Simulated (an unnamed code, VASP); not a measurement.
Two plane-wave programs on As

File POSCAR:

```
As
1.0
    2.9171371181      0.0000000000      0.0000000000
   -1.4585685590      2.5263148506      0.0000000000
    0.0000000000      0.0000000000      2.7256999947
As
1
Direct
    0.0000000000      0.0000000000      0.0000000000
```

File INCAR.step1:

```
  ALGO = Normal
  EDIFF = 1E-4
  ENCUT = 520
  GGA = PE
  ISMEAR = 0
  LASPH = T
  LCHARG = F
  LREAL = F
  LWAVE = T
  NBANDS = 8
  NELM = 100
  PREC = Accurate
  SIGMA = 0.1
```

INCAR.step2

```
  ALGO = Normal
  EDIFF = 1E-7
  ENCUT = 520
  ISIF = 2
  ISMEAR = 0
  ISTART = 1
  LASPH = T
  LCHARG = F
  LMIXTAU = T
  LREAL = F
  LWAVE = F
  METAGGA = R2SCAN
  NBANDS = 8
  NELM = 100
  PREC = Accurate
  SIGMA = 0.1
```

The input KPOINTS:

```
k-points
0
Gamma
  9 9 6
```

Input for the unnamed code:

```yaml
crystal:
  lattice:
    - [2.9171371181, 0.0, 0.0]
    - [-1.458568559, 2.5263148506, 0.0]
    - [0.0, 0.0, 2.7256999947]
  atoms:
    - { symbol: As, position: [0.0, 0.0, 0.0] }
basis:
  ecutwfc: 500
kpoints:
  mp_grid: { grid: [9, 9, 6] }
hamiltonian:
  xc: r2scan
scf:
  occupations: { method: gaussian, width: 0.1 }
  lower_state_search: "off"
output:
  forces: true
  stress: true
  eigenvalues: true
```

Alike in both runs: task single point; functional r2SCAN; k mesh 9 × 9 × 6; occupations gaussian, width 0.1 eV; no spin polarisation.

|  | VASP | unnamed code |
| --- | --- | --- |
| version | VASP 6.6.1 | unnamed code |
| potentials or method | VASP PAW PBE potentials, release 64 (As) | scalar-relativistic, plane waves, PAW |
| plane-wave cutoff (eV) | 520 | 500 |
| valence electrons in the cell | 5 | 15 |

VASP gave:

```
gap on the k mesh at the Fermi level (eV)                     : none
pressure (GPa)                                                : -0.3
traceless stress, the component that is largest in VASP (GPa) : -3.01
```

What did the unnamed code give for the same quantities?

gap on the k mesh at the Fermi level (eV): none; pressure (GPa): -0.2; traceless stress, the component that is largest in VASP (GPa): -3.01.

VASP's potentials were made for PBE, not for r2SCAN. A gap of «none» marks a metal or a gap that the smearing closes. The functional is the same, so the differences come from potentials, cutoffs and numerics. VASP's potentials hold 5 valence electrons a cell and the unnamed code's 15, so a difference there can come from the potentials and not from the codes.

The k mesh is coarse, so the values compare programs but aren't converged.
